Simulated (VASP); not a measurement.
# TlPt (P1) in VASP: single point with PBEsol

Aim: the single point of TlPt with PBEsol.

Everything below comes from runs of VASP 6.6.1. Logs are shortened: lines on timing, memory, paths and dates and some standing lists are left out, and cuts for length are marked.

## Step 1: The cell of the first run

The typed cell holds 6 atoms: a = 5.621 Å, b = 5.637 Å, c = 4.657 Å, α = 89.93°, β = 89.95°, γ = 59.90°.

## Step 2: Single point, PBEsol

File INCAR:

```
SYSTEM = TlPt
PREC = Accurate
ENCUT = 500
EDIFF = 1E-6
ISMEAR = -1
SIGMA = 0.1
LREAL = .False.
LASPH = .True.
NELM = 120
ALGO = Normal
ISIF = 2
LWAVE = .False.
LCHARG = .False.
GGA = PS
NBANDS = 44
GGA_COMPAT = .False.
```

File KPOINTS:

```
Automatic mesh
0
Gamma
  4 4 4
  0 0 0
```

File POSCAR:

```
TlPt
1.0
    2.8023933700      4.8724590200      0.0025595600
   -2.8180363300      4.8814906200      0.0033031700
   -0.0006153400      0.0028020800      4.6567347300
Tl Pt
3 3
Direct
    0.4654620000      0.5184200000      0.9498540000
    0.5446480000      0.9571930000      0.0147420000
    0.0038720000      0.5154350000      0.9919260000
    0.0288230000      0.0037760000      0.0277450000
    0.3154190000      0.3464980000      0.4896500000
    0.6498480000      0.6499780000      0.4871370000
```

Potentials or basis: VASP PAW PBE potentials, release 64 (Tl_d, Pt).

Launch:

```console
$ cat potpaw_PBE.64/Tl_d/POTCAR potpaw_PBE.64/Pt/POTCAR > POTCAR
$ mpirun -np 1 vasp_std > vasp.out
```

OUTCAR:

```text
SYSTEM = TlPt
   PREC = Accurate
   ENCUT = 500
   EDIFF = 1E-6
   ISMEAR = -1
   LREAL = .False.
   LASPH = .True.
   NELM = 120
   ISIF = 2
   GGA = PS

 ion  position               nearest neighbor table
   1  0.465  0.518  0.950-   3 2.61   4 2.63   6 2.65   5 2.66   2 2.74   6 2.94   5 2.96   2 2.98
                             3 3.02   4 3.06
   2  0.545  0.957  0.015-   3 2.54   6 2.67   1 2.74   4 2.78   4 2.86   6 2.89   5 2.92   1 2.98
                             3 3.09   5 3.10
   3  0.004  0.515  0.992-   2 2.54   1 2.61   5 2.77   5 2.79   4 2.82   4 2.83   6 2.89   6 2.92
                             1 3.02   2 3.09
   4  0.029  0.004  0.028-   1 2.63   2 2.78   3 2.82   3 2.83   2 2.86   1 3.06
   5  0.315  0.346  0.490-   1 2.66   3 2.77   3 2.79   2 2.92   1 2.96   2 3.10   6 3.11   6 3.24
                             6 3.40
   6  0.650  0.650  0.487-   1 2.65   2 2.67   3 2.89   2 2.89   3 2.92   1 2.94   5 3.11   5 3.24
                             5 3.40

  LATTYP: Found a triclinic cell.
 ALAT       =     5.6365140239
 B/A-ratio  =     0.9971477019
 C/A-ratio  =     0.8261729846
 COS(alpha) =     0.0002654112
 COS(beta)  =     0.0011732189
 COS(gamma) =     0.5013519461

  Lattice vectors:

 A1 = (  -2.8180363300,   4.8814906200,   0.0033031700)
 A2 = (  -5.6204297000,   0.0090316000,   0.0007436100)
 A3 = (  -0.0006153400,   0.0028020800,   4.6567347300)

Analysis of symmetry for initial positions (statically):
=====================================================================
 Subroutine PRICEL returns:
 Original cell was already a primitive cell.

 Routine SETGRP: Setting up the symmetry group for a
 triclinic supercell.

 Subroutine GETGRP returns: Found  1 space group operations
 (whereof  1 operations were pure point group operations)
 out of a pool of  2 trial point group operations.

The static configuration has the point symmetry C_1 .

Analysis of symmetry for dynamics (positions and initial velocities):
=====================================================================
 Subroutine PRICEL returns:
 Original cell was already a primitive cell.

 Routine SETGRP: Setting up the symmetry group for a
 triclinic supercell.

 Subroutine GETGRP returns: Found  1 space group operations
 (whereof  1 operations were pure point group operations)
 out of a pool of  2 trial point group operations.

The dynamic configuration has the point symmetry C_1 .

 Subroutine INISYM returns: Found  1 space group operations
 (whereof  1 operations are pure point group operations),
 and found     1 'primitive' translations

----------------------------------------------------------------------------------------

                                     Primitive cell

  volume of cell :     127.6440

  direct lattice vectors                    reciprocal lattice vectors
     2.802393370  4.872459020  0.002559560     0.178087539  0.102808204 -0.000038330
    -2.818036330  4.881490620  0.003303170    -0.177758063  0.102237542 -0.000085008
    -0.000615340  0.002802080  4.656734730     0.000028204 -0.000129029  0.214742827

  length of vectors
     5.620878228  5.636514024  4.656735614     0.205632439  0.205062066  0.214742867

  position of ions in fractional coordinates (direct lattice)
     0.465462000  0.518420000  0.949854000
     0.544648000  0.957193000  0.014742000
     0.003872000  0.515435000  0.991926000
     0.028823000  0.003776000  0.027745000
     0.315419000  0.346498000  0.489650000
     0.649848000  0.649978000  0.487137000

  ion indices of the primitive-cell ions
   primitive index   ion index
                 1           1
                 2           2
                 3           3
                 4           4
                 5           5
                 6           6

----------------------------------------------------------------------------------------

 KPOINTS: Automatic mesh

Automatic generation of k-mesh.
 Grid dimensions read from file:
 generate k-points for:    4    4    4

 Generating k-lattice:

  Cartesian coordinates                     Fractional coordinates (reciprocal lattice)
     0.044521885  0.025702051 -0.000009582     0.250000000 -0.000000000  0.000000000
    -0.044439516  0.025559386 -0.000021252    -0.000000000  0.250000000  0.000000000
     0.000007051 -0.000032257  0.053685707    -0.000000000 -0.000000000  0.250000000

  Length of vectors
     0.051408110  0.051265517  0.053685717

  Shift w.r.t. Gamma in fractional coordinates (k-lattice)
     0.000000000  0.000000000  0.000000000

 Subroutine IBZKPT returns following result:
 ===========================================

 Found     36 irreducible k-points:

 Following reciprocal coordinates:
            Coordinates               Weight
  0.000000  0.000000  0.000000      1.000000
  0.250000  0.000000  0.000000      2.000000
  0.500000  0.000000  0.000000      1.000000
  0.000000  0.250000  0.000000      2.000000
  0.250000  0.250000  0.000000      2.000000
  0.500000  0.250000  0.000000      2.000000
[... 16 lines left out ...]
 -0.000000 -0.250000  0.250000      2.000000
  0.250000 -0.250000  0.250000      2.000000
 [... further k-points ...]
   k-points           NKPTS =     36   k-points in BZ     NKDIM =     36   number of bands    NBANDS=     44
   number of dos      NEDOS =    301   number of ions     NIONS =      6
   total plane-waves  NPLWV =  63504
   dimension x,y,z NGX =    42 NGY =   42 NGZ =   36
   dimension x,y,z NGXF=    84 NGYF=   84 NGZF=   72
   ions per type =               3   3
   NGX,Y,Z   is equivalent  to a cutoff of  12.42, 12.39, 12.85 a.u.
   NGXF,Y,Z  is equivalent  to a cutoff of  24.84, 24.78, 25.70 a.u.
 SYSTEM =  TlPt
   PREC   = accura    normal or accurate (medium, high low for compatibility)
   ISTART =      0    job   : 0-new  1-cont  2-samecut
   ICHARG =      2    charge: 1-file 2-atom 10-const
   ISPIN  =      1    spin polarized calculation?
   LNONCOLLINEAR =      F non collinear calculations
   LSORBIT =      F    spin-orbit coupling
   LASPH  =      T    aspherical Exc in radial PAW
   ENCUT  =  500.0 eV  36.75 Ry    6.06 a.u.  10.25 10.28  8.49*2*pi/ulx,y,z
   NELM   =    120;   NELMIN=  2; NELMDL= -5     # of ELM steps
   EDIFF  = 0.1E-05   stopping-criterion for ELM
   LREAL  =      F    real-space projection
   EDIFFG = 0.1E-04   stopping-criterion for IOM
   NSW    =      0    number of steps for IOM
   IBRION =     -1    ionic relax: 0-MD 1-quasi-New 2-CG
   NFREE  =      0    steps in history (QN), initial steepest desc. (CG)
   ISIF   =      2    stress and relaxation
   ISYM   =      2    0-nonsym 1-usesym 2-fastsym
   POTIM  = 0.5000    time-step for ionic-motion
   TEBEG  =    0.0;   TEEND  =   0.0 temperature during run
   PSTRESS=    0.0 pullay stress
   NELECT =      69.0000    total number of electrons
   NUPDOWN=      -1.0000    fix difference up-down
   EMIN   =  10.00;   EMAX   =-10.00  energy-range for DOS
   EFERMI =   0.00;   METHOD = LEGACY
   ISMEAR =    -1;   SIGMA  =   0.10  broadening in eV -4-tet -1-fermi 0-gaus
   EFERMI_NEDOS =   21; number of points for ismear=-14 and -15
   IALGO  =     38    algorithm
   IMIX   =      4    mixing-type and parameters
     AMIX     =   0.40;   BMIX     =  1.00
     AMIX_MAG =   1.60;   BMIX_MAG =  1.00
  volume/ion in A,a.u.               =      21.27       143.56
  Fermi-wavevector in a.u.,A,eV,Ry     =   1.333596  2.520132 24.197684  1.778480
  Thomas-Fermi vector in A             =   2.462443
   LORBIT       =      0    0 simple, 1 ext, 2 COOP (PROOUT), +10 PAW based schemes
   GGA     = PS    functional components
   LHFCALC =     F    Hartree Fock is set to
   AEXX    =    0.0000 exact exchange contribution
   IVDW    =     0    specifies the selected vdW correction
   LEPSILON=     F    determine dielectric tensor
   LRPA    =     F    only Hartree local field effects (RPA)
 non-spin polarized calculation
  energy-cutoff  :      500.00
  volume of cell :      127.64
 maximum number of plane-waves:      3259
 NGX is ok and might be reduce to    42
   NGX = 21   NGY = 21   NGZ = 17

 number of electron      69.0000007 magnetization

 Free energy of the ion-electron system (eV)
  ---------------------------------------------------
  ext. energy  EPLUGINS =         0.00000000
  ---------------------------------------------------
  free energy    TOTEN  =       -23.63603586 eV

  energy without entropy =      -23.52394341  energy(sigma->0) =      -23.57998963

 E-fermi :   7.8088     XC(G=0): -11.5233

 val. band max:        7.8014635171   @ k =   0.5000   0.5000   0.5000
 cond. band min:       7.8116470051   @ k =   0.0000   0.2500   0.0000
 fundamental gap:      0.0101834880
 Fermi energy:         7.8088255960

 k-point     1 :       0.0000    0.0000    0.0000
  band No.  band energies     occupation
      1      -6.3888      2.00000
      2      -5.7150      2.00000
      3      -5.3536      2.00000
      4      -5.1272      2.00000
      5      -4.8977      2.00000
      6      -4.5869      2.00000
[... 36 lines left out ...]
     43      15.2355      0.00000
     44      15.2974      0.00000

 k-point     2 :       0.2500    0.0000    0.0000
  band No.  band energies     occupation
      1      -6.0597      2.00000
      2      -5.5485      2.00000
      3      -5.2332      2.00000
      4      -5.0010      2.00000
      5      -4.7788      2.00000
      6      -4.5750      2.00000
[... 36 lines left out ...]
     43      14.5514      0.00000
     44      15.1458      0.00000

 k-point     3 :       0.5000    0.0000    0.0000
  band No.  band energies     occupation
      1      -5.4845      2.00000
      2      -5.3863      2.00000
      3      -5.1167      2.00000
      4      -4.7718      2.00000
      5      -4.7097      2.00000
      6      -4.6919      2.00000
[... 36 lines left out ...]
     43      13.9729      0.00000
     44      14.1629      0.00000

 k-point     4 :       0.0000    0.2500    0.0000
  band No.  band energies     occupation
      1      -6.1844      2.00000
      2      -5.5851      2.00000
      3      -5.2213      2.00000
      4      -5.0491      2.00000
      5      -4.7686      2.00000
      6      -4.5492      2.00000
[... 882 lines left out ...]
     43      14.6223      0.00000
     44      15.0160      0.00000

 k-point    23 :      -0.0000   -0.2500    0.2500
  band No.  band energies     occupation
      1      -6.1406      2.00000
      2      -5.5874      2.00000
      3      -5.2435      2.00000
      4      -5.1443      2.00000
      5      -4.7500      2.00000
      6      -4.5341      2.00000
[... 36 lines left out ...]
     43      14.3572      0.00000
     44      15.9001      0.00000

 k-point    24 :       0.2500   -0.2500    0.2500
  band No.  band energies     occupation
      1      -5.7289      2.00000
      2      -5.3690      2.00000
      3      -5.1270      2.00000
      4      -4.9371      2.00000
      5      -4.6770      2.00000
      6      -4.5690      2.00000
[... 36 lines left out ...]
     43      14.8103      0.00000
     44      15.0454      0.00000

 [... further k-points ...]
[... 5 lines left out ...]
  --------------------------------------------------------------------------------------
  -------------------------------------------------------------------------------------
  Total       12.4427738     10.5121979     -0.3285350      1.1367177     -0.8484170     -0.8000744
  in kB      156.1807633    131.9483188     -4.1237472     14.2679951    -10.6492662    -10.0424740
  external PRESSURE =      94.6684450 kB  Pullay stress =       0.0000000 kB

 VOLUME and BASIS-vectors are now :
 -----------------------------------------------------------------------------
  energy-cutoff  :      500.00
  volume of cell :      127.64
      direct lattice vectors                 reciprocal lattice vectors
     2.802393370  4.872459020  0.002559560     0.178087539  0.102808204 -0.000038330
    -2.818036330  4.881490620  0.003303170    -0.177758063  0.102237542 -0.000085008
    -0.000615340  0.002802080  4.656734730     0.000028204 -0.000129029  0.214742827

 POSITION                                       TOTAL-FORCE (eV/Angst)
 -----------------------------------------------------------------------------------
     -0.15710      4.80127      4.42612         2.393793      0.525489      0.616031
     -1.17110      7.32635      0.07321        -3.746576      1.693670     -0.213593
     -1.44227      2.53774      4.62085         1.823607     -1.945058     -0.097035
      0.07012      0.15895      0.12929        -1.391511      0.365914      0.379271
     -0.09282      3.22966      2.28212         0.354032     -0.463190     -0.575214
     -0.01083      6.34058      2.27228         0.566655     -0.176825     -0.109461
 -----------------------------------------------------------------------------------
    total drift:                                0.000027     -0.000373      0.000551

  FREE ENERGIE OF THE ION-ELECTRON SYSTEM (eV)
  ---------------------------------------------------
  free  energy   TOTEN  =       -23.6360358578 eV

  energy  without entropy=      -23.5239434051  energy(sigma->0) =      -23.57998963
```

Wall time 4.2 min (1 thread of Intel Xeon (Emerald Rapids), shared host); peak memory 0.33 GiB.

What came out:

* Free energy: -23.6360 eV
* Pressure: 9.5 GPa
* Largest force: 4.117 eV/Å
* Band gap on the k mesh: zero (an odd number of electrons rules out a gap without spin polarisation)

Forces in eV/Å, atoms in the order of the input:
```
Tl   2.394  0.525  0.616
Tl  -3.747  1.694 -0.214
Tl   1.824 -1.945 -0.097
Pt  -1.392  0.366  0.379
Pt   0.354 -0.463 -0.575
Pt   0.567 -0.177 -0.109
```

Caveat: the stress differs along the axes, from -0 to 16 GPa; the PAW data sets were made with another functional, which shifts forces and pressure a little; spin-orbit coupling is left out, which moves the levels of the heavy elements.
